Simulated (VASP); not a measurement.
# WS2 (R3m) in VASP: further runs, part 2 of 2

VASP 6.6.1. Earlier steps stand in the parts before.

**3. Single point, PBE+D3(BJ)**

This run uses another cell than the first one, of 16.54 Å³/atom.

INCAR

```
PREC = Accurate
ENCUT = 520
EDIFF = 1E-6
ISMEAR = 0
SIGMA = 0.05
LREAL = False
LASPH = True
NELM = 80
ALGO = Normal
ISIF = 2
LWAVE = False
LCHARG = False
GGA = PE
IVDW = 12
NBANDS = 20
```

KPOINTS

```
regular mesh
0
Gamma
  12 12 12
```

POSCAR

```
WS2
1.0
    1.5785988138      0.9114044501      5.7496666667
   -1.5785988138      0.9114044501      5.7496666667
    0.0000000000     -1.8228089002      5.7496666667
W S
1 2
Direct
    0.9993440419      0.9993440419      0.9993440419
    0.7527816504      0.7527816504      0.7527816504
    0.5791743077      0.5791743077      0.5791743077
```

Potentials or basis: VASP PAW PBE potentials, release 64 (W_sv, S).

On the command line:

```sh
$ cat potpaw_PBE.64/W_sv/POTCAR potpaw_PBE.64/S/POTCAR > POTCAR
$ mpirun -np 1 vasp_std > vasp.out
```

It took 3.1 min on 1 thread of Intel Xeon 6975P-C (Granite Rapids), shared host; peak memory 0.44 GiB.

It converged, with:

| Item | Value |
| --- | --- |
| Free energy | -24.7698 eV |
| Pressure | 9.9 GPa |
| Largest force | 1.557 eV/Å |
| Band gap on the k mesh | 0.48 eV (least direct gap 1.71 eV) |
| Dispersion energy per atom | -0.461 eV |

Forces on the atoms (eV/Å):
```
W    0.000  0.000  0.002
S    0.000  0.000  1.555
S    0.000  0.000 -1.557
```

Stress tensor (GPa, compression positive):
```
 6.39  0.00  0.00
 0.00  6.39  0.00
 0.00  0.00 16.97
```

Levels at points of the mesh, in eV from the valence-band top:
| k point | band 11 | band 12 | band 13 | band 14 | band 15 | band 16 |
| --- | --- | --- | --- | --- | --- | --- |
| (0.00, 0.00, 0.00) | -3.14 | -1.50 | -1.33 | 1.68 | 1.68 | 2.29 |
| (0.50, 0.00, 0.00) | -2.82 | -2.50 | -2.23 | 1.76 | 2.19 | 3.24 |
| (0.50, 0.50, 0.00) | -3.64 | -2.84 | -2.07 | 1.67 | 2.29 | 2.81 |
| (0.50, 0.50, 0.50) | -3.07 | -3.07 | 0.00 | 1.84 | 1.84 | 2.03 |

Caveat: the stress differs along the axes, from 6 to 17 GPa; spin-orbit coupling is left out, which moves the levels of the heavy elements; forces of over 1 eV/Å act on the atoms, so gaps and moduli don't describe the material at rest.

**4. Single point, PBE+D3(BJ)**

This run uses another cell than the first one, of 16.69 Å³/atom.

INCAR

```
  ALGO = Normal
  EDIFF = 1E-6
  ENCUT = 520
  GGA = PE
  ISIF = 2
  ISMEAR = 0
  IVDW = 12
  LASPH = True
  LCHARG = True
  LELF = True
  LREAL = False
  LVHAR = True
  LWAVE = False
  NBANDS = 20
  NELM = 100
  PREC = Accurate
  SIGMA = 0.05
```

KPOINTS

```
k-points
0
Gamma
  12 12 12
```

POSCAR

```
WS2
1.0
    1.5470500000      0.8931897339      6.0395756060
   -1.5470500000      0.8931897339      6.0395756060
    0.0000000000     -1.7863794679      6.0395756060
W S
1 2
Direct
    0.9993440419      0.9993440419      0.9993440419
    0.7527816504      0.7527816504      0.7527816504
    0.5791743077      0.5791743077      0.5791743077
```

Potentials or basis: VASP PAW PBE potentials, release 64 (W_sv, S).

On the command line:

```sh
$ cat potpaw_PBE.64/W_sv/POTCAR potpaw_PBE.64/S/POTCAR > POTCAR
$ mpirun -np 1 vasp_std > vasp.out
```

OUTCAR:

```text
EDIFF = 1E-6
   ENCUT = 520
   GGA = PE
   ISIF = 2
   ISMEAR = 0
   IVDW = 12
   LASPH = True
   LREAL = False
   NELM = 100
   PREC = Accurate
 IVDW          = 12

 ion  position               nearest neighbor table
   1  0.999  0.999  0.999-   2 2.38   2 2.38   2 2.38   3 2.38   3 2.38   3 2.38
   2  0.753  0.753  0.753-   1 2.38   1 2.38   1 2.38
   3  0.579  0.579  0.579-   1 2.38   1 2.38   1 2.38

  LATTYP: Found a trigonal (rhomboedric) cell.
 ALAT       =     6.2982239642
[... 746 lines left out ...]

 Edisp (eV)   -1.36614

 E8    (eV) :    -0.5744

  FORCE on cell =-STRESS in cart. coord.  units (eV):
  Direction    XX          YY          ZZ          XY          YZ          ZX
  --------------------------------------------------------------------------------------
  -------------------------------------------------------------------------------------
  Total       2.62112     2.62112     1.54625     0.00000    -0.00000     0.00000
  in kB      83.86714    83.86714    49.47489     0.00000    -0.00000     0.00000
  external pressure =       72.40 kB  Pullay stress =        0.00 kB

 VOLUME and BASIS-vectors are now :
 -----------------------------------------------------------------------------
  energy-cutoff  :      520.00
  volume of cell :       50.07
      direct lattice vectors                 reciprocal lattice vectors
     1.547050000  0.893189734  6.039575606     0.323195760  0.186597159  0.055191516
    -1.547050000  0.893189734  6.039575606    -0.323195760  0.186597159  0.055191516
     0.000000000 -1.786379468  6.039575606     0.000000000 -0.373194318  0.055191516

 POSITION                                       TOTAL-FORCE (eV/Angst)
 -----------------------------------------------------------------------------------
      0.00000     -0.00000     18.10684         0.000000     -0.000000      0.000670
      0.00000     -0.00000     13.63945         0.000000     -0.000000      0.477467
      0.00000     -0.00000     10.49390         0.000000      0.000000     -0.478137
 -----------------------------------------------------------------------------------
    total drift:                                0.000000      0.000000     -0.000178

  FREE ENERGIE OF THE ION-ELECTRON SYSTEM (eV)
  ---------------------------------------------------
  free  energy   TOTEN  =       -24.8455821802 eV

  energy  without entropy=      -24.8455821802  energy(sigma->0) =      -24.84558218
```

It took 3.4 min on 1 thread of Intel Xeon 6975P-C (Granite Rapids), shared host; peak memory 0.43 GiB.

What came out:

```yaml
Free_energy: -24.8456 eV
Pressure: 7.2 GPa
Largest_force: 0.478 eV/Å
Band_gap_on_the_k_mesh: 0.95 eV (least direct gap 2.17 eV)
Dispersion_energy_per_atom: -0.455 eV
```

Forces in eV/Å, atoms in the order of the input:
```
W    0.000  0.000  0.001
S    0.000  0.000  0.477
S    0.000  0.000 -0.478
```

Stress tensor (GPa, compression positive):
```
8.39 0.00 0.00
0.00 8.39 0.00
0.00 0.00 4.95
```

Levels at points of the mesh, in eV from the valence-band top:
| k point | band 10 | band 11 | band 12 | band 13 | band 14 | band 15 | band 16 | band 17 |
| --- | --- | --- | --- | --- | --- | --- | --- | --- |
| (0.00, 0.00, 0.00) | -2.17 | -2.17 | -1.52 | -1.49 | 2.38 | 2.38 | 2.68 | 2.68 |
| (0.50, 0.00, 0.00) | -4.18 | -2.69 | -1.80 | -1.65 | 2.64 | 2.71 | 3.85 | 3.97 |
| (0.50, 0.50, 0.00) | -4.07 | -3.41 | -1.92 | -1.58 | 2.58 | 2.92 | 3.38 | 4.62 |
| (0.50, 0.50, 0.50) | -3.48 | -2.13 | -2.13 | 0.00 | 2.46 | 2.46 | 2.55 | 2.55 |

Caveat: the cell stands under pressure; spin-orbit coupling is left out, which moves the levels of the heavy elements. PBE gaps usually lie below the measured ones, often by a third to a half.

**5. The runs side by side**

| cell | gap on the mesh (eV) | pressure (GPa) | largest force (eV/Å) |
| --- | --- | --- | --- |
| a = 6.293 Å, angles 28.2°, 3 atoms | 0.96 | 11.4 | 0.74 |
| a = 6.032 Å, angles 30.3°, 3 atoms | 0.48 | 9.9 | 1.56 |
| a = 6.298 Å, angles 28.4°, 3 atoms | 0.95 | 7.2 | 0.48 |

Alike in all rows: task single point; level PBE+D3(BJ); potentials or basis VASP PAW PBE potentials, release 64 (W_sv, S); no spin polarisation; k mesh 12 × 12 × 12; cutoff (eV) 520; smearing gaussian 0.05 eV.

Caveats: spin-orbit coupling is left out, which moves the levels of the heavy elements; the stress differs along the axes, from 8 to 13 GPa (at least some runs); the stress differs along the axes, from 6 to 17 GPa (at least some runs); forces of over 1 eV/Å act on the atoms, so gaps and moduli don't describe the material at rest (at least some runs); the cell stands under pressure (at least some runs).

Absolute energies hang on the potentials; compare differences alone.
